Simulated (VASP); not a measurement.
Crystal: CdGeAs2.

```
CELL_PARAMETERS angstrom
-2.98887 2.98887 5.66430
2.98887 -2.98887 5.66430
2.98887 2.98887 -5.66430
ATOMIC_POSITIONS crystal
Cd 0.50000 0.50000 0.00000
Cd 0.25000 0.75000 0.50000
As 0.09622 0.12500 0.47122
As 0.37500 0.90378 0.02878
As 0.65378 0.62500 0.52878
As 0.87500 0.34622 0.97122
Ge 0.75000 0.25000 0.50000
Ge 0.00000 0.00000 0.00000
```

Base run:

| Property | Result |
| --- | --- |
| Program | VASP 6.6.1 |
| Functional | PBE |
| Potentials or basis | VASP PAW PBE potentials, release 64 (Cd, As, Ge_d) |
| Cutoff | 520 eV |
| k mesh | 6 × 6 × 6 |
| Occupations | fermi-dirac, width 0.05 eV |
| Spin | no spin polarisation |

Its results: band gap on the k mesh 0.19 eV (least direct gap 0.21 eV); pressure 2.4 GPa; largest force 0.134 eV/Å.

Q: The run is repeated on the same cell with these changes: functional from PBE to LDA; potentials or basis from VASP PAW PBE potentials, release 64 (Cd, As, Ge_d) to VASP PAW LDA potentials, release 64 (Cd, As, Ge_d). What comes out?

A: Band gap on the k mesh 0.19 eV (least direct gap 0.22 eV); pressure -2.3 GPa; largest force 0.211 eV/Å.

Caveats: semilocal functionals underestimate gaps, and a narrow one can read as zero.

A k mesh can miss the band edges.

Wall-clock times with 8 atoms in the input: LDA single point, 14 min; PBE single point, 15 min. They ran on one MPI rank of AMD EPYC 7571. Launch command: `mpirun -np 1 vasp_std > vasp.out`. This isn't a like-for-like benchmark. The hosts were shared with other jobs.
